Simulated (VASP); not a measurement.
Runs of VASP 6.6.1 on Rh. The structure is that of space group P6_3/mmc (No. 194), or close to it. The cells are those of the table. This isn't the form of Rh at room conditions, which is fcc.

```tsv
spin	cell	k mesh	gap on the mesh (eV)	pressure (GPa)
off	a = 2.830, b = 2.830, c = 4.561 Å, angles 90.0, 90.0, 120.0°, 2 atoms	22 × 22 × 12	none	(a)
off	a = 2.796, b = 2.796, c = 4.506 Å, angles 90.0, 90.0, 120.0°, 2 atoms	22 × 22 × 12	none	-15.8
off	a = 2.761, b = 2.761, c = 4.450 Å, angles 90.0, 90.0, 120.0°, 2 atoms	22 × 22 × 12	none	-8.9
non-collinear, zero start, SOC	a = 2.725, b = 2.725, c = 4.392 Å, angles 90.0, 90.0, 120.0°, 2 atoms	13 × 13 × 7	-	0.4
```

Alike in all rows: task single point; level PBE; potentials or basis VASP PAW PBE potentials, release 64 (Rh_pv); cutoff (eV) 520; smearing fermi-dirac 0.1 eV.

Q: Estimate the missing entries.

A: (a) -21.1.

Caveats: the cell stands under tension (at least some runs).

A k mesh can miss the band edges, and rows without SOC leave out spin-orbit coupling on Rh.

A gap of «none» marks levels without a gap at the run's occupations.

Wall time of the runs with 2 atoms in the input: PBE single point with spin-orbit coupling, 4.5 min; PBE single point (3 runs), 3.5 to 5.3 min each. They ran on one MPI rank of virtual AMD Turin. Launch command of the longest: `mpirun -np 1 vasp_std > vasp.out`. This isn't a like-for-like benchmark. The hosts were shared, so the times are rough.
